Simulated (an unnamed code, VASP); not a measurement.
## Na in VASP and in the unnamed code

```xyz
2
Lattice="3.7670 0.0000 0.0000 -1.8835 3.2623 0.0000 0.0000 0.0000 6.1540" Properties=species:S:1:pos:R:3 pbc="T T T"
Na    0.0000    1.9499    1.5385
Na    1.8835    1.0874    4.6155
```

Alike in both runs: task single point; functional r2SCAN; k mesh 12 × 12 × 8; occupations gaussian, width 0.15 eV; no spin polarisation.

|  | VASP | unnamed code |
| --- | --- | --- |
| version | VASP 6.6.1 | unnamed code |
| potentials or method | VASP PAW PBE potentials, release 64 (Na_pv) | scalar-relativistic, plane waves, PAW |
| plane-wave cutoff (eV) | 520 | 500 |
| valence electrons in the cell | 14 | 18 |

|  | VASP | unnamed code | unnamed code less VASP |
| --- | --- | --- | --- |
| gap on the k mesh at the Fermi level (eV) | none | none | - |
| pressure (GPa) | 0.0 | 0.0 | -0.04 |
| traceless stress, the component that is largest in VASP (GPa) | 0.21 | 0.21 | +0.004 |
| rms of the force components (eV/Å) | 0.016 | 0.013 | -0.0028 |

VASP's potentials were made for PBE, not for r2SCAN. Atom by atom the forces differ by 0.003 eV/Å (rms over components). A gap of «none» marks a metal or a gap that the smearing closes. VASP's potentials hold 14 valence electrons a cell and the unnamed code's 18, so a difference there can come from the potentials and not from the codes.

Run times:

- unnamed code: 20 s of wall time on 1 thread of an Arm Neoverse V2, started by `dft run input.yaml --threads 1 --pin off --max-ram 2560MiB --backend cpu --events-out ev --progress --plain --runs-dir out`.

Each time is that of a single run on a shared host, so it is rough. A time includes anything else that the run computed. The unnamed code was a development build.
